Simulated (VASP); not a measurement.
# CsTa (R-3m) in VASP: single point with PBE

Aim: the single point of CsTa with PBE.

Everything below comes from runs of VASP 6.6.1. Logs are shortened: lines on timing, memory, paths and dates and some standing lists are left out, and cuts for length are marked.

## Step 1: The cell of the first run

Symmetry: R-3m, No. 166, trigonal system. Conventional cell: a = 3.192 Å, b = 3.192 Å, c = 20.210 Å, α = 90.00°, β = 90.00°, γ = 120.00°. Within 4.2 Å of Cs (site symmetry -3m) lie 6 Cs at 3.19 Å and 6 Ta at 3.84 Å. Ta (site symmetry -3m) has 6 Ta at 3.19 Å and 6 Cs at 3.84 Å within 4.2 Å.

## Step 2: Single point, PBE

Contents of INCAR:

```
PREC = Accurate ; ENCUT = 520
EDIFF = 1E-7 ; ISMEAR = 0
SIGMA = 0.1 ; LREAL = F
LASPH = T ; NELM = 80
ALGO = Fast ; ISIF = 2
LWAVE = F ; LCHARG = F
GGA = PE ; NBANDS = 17
```

Contents of KPOINTS:

```
regular mesh
0
Gamma
  18 18 18
```

Contents of POSCAR:

```
CsTa
1.0
    1.5961312700      0.9215268184      6.7366352233
   -1.5961312700      0.9215268184      6.7366352233
    0.0000000000     -1.8430536368      6.7366352233
Cs Ta
1 1
Direct
    0.0000000000      0.0000000000      0.0000000000
    0.5000000000      0.5000000000      0.5000000000
```

Potentials or basis: VASP PAW PBE potentials, release 64 (Cs_sv, Ta_pv).

The run is started by

```bash
$ cat potpaw_PBE.64/Cs_sv/POTCAR potpaw_PBE.64/Ta_pv/POTCAR > POTCAR
$ mpirun -np 1 vasp_std > vasp.out
```

OUTCAR:

```text
PREC = Accurate
   ENCUT = 520
   EDIFF = 1E-7
   ISMEAR = 0
   LREAL = F
   LASPH = T
   NELM = 80
   ISIF = 2
   GGA = PE

 ion  position               nearest neighbor table
   1  0.000  0.000  0.000-
   2  0.500  0.500  0.500-

  LATTYP: Found a trigonal (rhomboedric) cell.
 ALAT       =     6.9842036654
 COS(alpha) =     0.8955439938

  Lattice vectors:

 A1 = (   1.5961312700,   0.9215268184,   6.7366352233)
 A2 = (  -1.5961312700,   0.9215268184,   6.7366352233)
 A3 = (   0.0000000000,  -1.8430536368,   6.7366352233)

Analysis of symmetry for initial positions (statically):
=====================================================================
 Subroutine PRICEL returns:
 Original cell was already a primitive cell.

 Routine SETGRP: Setting up the symmetry group for a
 trigonal (rhombohedral) supercell.

 Subroutine GETGRP returns: Found 12 space group operations
 (whereof 12 operations were pure point group operations)
 out of a pool of 12 trial point group operations.

The static configuration has the point symmetry D_3d.

Analysis of symmetry for dynamics (positions and initial velocities):
=====================================================================
 Subroutine PRICEL returns:
 Original cell was already a primitive cell.

 Routine SETGRP: Setting up the symmetry group for a
 trigonal (rhombohedral) supercell.

 Subroutine GETGRP returns: Found 12 space group operations
 (whereof 12 operations were pure point group operations)
 out of a pool of 12 trial point group operations.

The dynamic configuration has the point symmetry D_3d.

 Subroutine INISYM returns: Found 12 space group operations
 (whereof 12 operations are pure point group operations),
 and found     1 'primitive' translations

----------------------------------------------------------------------------------------

                                     Primitive cell

  volume of cell :      59.4526

  direct lattice vectors                    reciprocal lattice vectors
     1.596131270  0.921526818  6.736635223     0.313257443  0.180859269  0.049480686
    -1.596131270  0.921526818  6.736635223    -0.313257443  0.180859269  0.049480686
     0.000000000 -1.843053637  6.736635223     0.000000000 -0.361718538  0.049480686

  length of vectors
[... 74 lines left out ...]
   ISTART =      0    job   : 0-new  1-cont  2-samecut
   ICHARG =      2    charge: 1-file 2-atom 10-const
   ISPIN  =      1    spin polarized calculation?
   LNONCOLLINEAR =      F non collinear calculations
   LSORBIT =      F    spin-orbit coupling
   LASPH  =      T    aspherical Exc in radial PAW
   ENCUT  =  520.0 eV  38.22 Ry    6.18 a.u.  12.99 12.99 12.99*2*pi/ulx,y,z
   NELM   =     80;   NELMIN=  2; NELMDL= -5     # of ELM steps
   EDIFF  = 0.1E-06   stopping-criterion for ELM
   LREAL  =      F    real-space projection
   EDIFFG = 0.1E-05   stopping-criterion for IOM
   NSW    =      0    number of steps for IOM
   IBRION =     -1    ionic relax: 0-MD 1-quasi-New 2-CG
   NFREE  =      0    steps in history (QN), initial steepest desc. (CG)
   ISIF   =      2    stress and relaxation
   ISYM   =      2    0-nonsym 1-usesym 2-fastsym
   POTIM  = 0.5000    time-step for ionic-motion
   TEBEG  =    0.0;   TEEND  =   0.0 temperature during run
   PSTRESS=    0.0 pullay stress
   NELECT =      20.0000    total number of electrons
   NUPDOWN=      -1.0000    fix difference up-down
   EMIN   =  10.00;   EMAX   =-10.00  energy-range for DOS
   EFERMI =   0.00;   METHOD = LEGACY
   ISMEAR =     0;   SIGMA  =   0.10  broadening in eV -4-tet -1-fermi 0-gaus
   EFERMI_NEDOS =   21; number of points for ismear=-14 and -15
   IALGO  =     68    algorithm
   IMIX   =      4    mixing-type and parameters
     AMIX     =   0.40;   BMIX     =  1.00
     AMIX_MAG =   1.60;   BMIX_MAG =  1.00
  volume/ion in A,a.u.               =      29.73       200.60
  Fermi-wavevector in a.u.,A,eV,Ry     =   1.138574  2.151593 17.637918  1.296350
  Thomas-Fermi vector in A             =   2.275278
   LORBIT       =      0    0 simple, 1 ext, 2 COOP (PROOUT), +10 PAW based schemes
   GGA     = PE    functional components
   LHFCALC =     F    Hartree Fock is set to
   AEXX    =    0.0000 exact exchange contribution
   IVDW    =     0    specifies the selected vdW correction
   LEPSILON=     F    determine dielectric tensor
   LRPA    =     F    only Hartree local field effects (RPA)
 non-spin polarized calculation
 RMM-DIIS sequential band-by-band and
 Gauss-broadening in eV      SIGMA  =   0.10
  energy-cutoff  :      520.00
  volume of cell :       59.45
 maximum number of plane-waves:      1620
 NGX is ok and might be reduce to    54

 number of electron      19.9999999 magnetization

 Free energy of the ion-electron system (eV)
  ---------------------------------------------------
  ext. energy  EPLUGINS =         0.00000000
  ---------------------------------------------------
  free energy    TOTEN  =        -8.83373562 eV

  energy without entropy =       -8.81663429  energy(sigma->0) =       -8.82518496

 E-fermi :   4.2773     XC(G=0): -10.2352

 val. band max:        4.2770704283   @ k =   0.3333   0.3333   0.0556
 cond. band min:       4.2780077457   @ k =   0.4444   0.3333   0.1667
 fundamental gap:      0.0009373174
 Fermi energy:         4.2772957655

 k-point     1 :       0.0000    0.0000    0.0000
  band No.  band energies     occupation
      1     -30.6174      2.00000
      2     -30.1988      2.00000
      3     -30.1988      2.00000
      4     -20.2791      2.00000
      5      -6.7904      2.00000
      6      -3.2913      2.00000
[... 457 lines left out ...]
      4     -19.5959      2.00000
      5      -6.6300      2.00000
      6      -6.1208      2.00000
[... 9 lines left out ...]
     16      10.0812      0.00000
     17      10.9788      0.00000

 [... further k-points ...]
[... 5 lines left out ...]
  --------------------------------------------------------------------------------------
  -------------------------------------------------------------------------------------
  Total        0.1590006      0.1590006      0.0949865      0.0000000     -0.0000000      0.0000000
  in kB        4.2848782      4.2848782      2.5597736      0.0000000     -0.0000000      0.0000000
  external PRESSURE =       3.7098433 kB  Pullay stress =       0.0000000 kB

 VOLUME and BASIS-vectors are now :
 -----------------------------------------------------------------------------
  energy-cutoff  :      520.00
  volume of cell :       59.45
      direct lattice vectors                 reciprocal lattice vectors
     1.596131270  0.921526818  6.736635223     0.313257443  0.180859269  0.049480686
    -1.596131270  0.921526818  6.736635223    -0.313257443  0.180859269  0.049480686
     0.000000000 -1.843053637  6.736635223     0.000000000 -0.361718538  0.049480686

 POSITION                                       TOTAL-FORCE (eV/Angst)
 -----------------------------------------------------------------------------------
      0.00000      0.00000      0.00000         0.000000      0.000000      0.000000
      0.00000      0.00000     10.10495         0.000000      0.000000     -0.000000
 -----------------------------------------------------------------------------------
    total drift:                                0.000000     -0.000000     -0.000000

  FREE ENERGIE OF THE ION-ELECTRON SYSTEM (eV)
  ---------------------------------------------------
  free  energy   TOTEN  =        -8.8337356227 eV

  energy  without entropy=       -8.8166342925  energy(sigma->0) =       -8.82518496
```

Wall time 49 min (1 thread of Oxide Virtual Turin-like, shared host); peak memory 0.8 GiB.

What came out:

```
Free energy            : -8.8337 eV
Pressure               : 0.4 GPa
Band gap on the k mesh : zero (bands 10 and 11 overlap by 0.98 eV)
```

Caveat: spin-orbit coupling is left out, which moves the levels of the heavy elements.
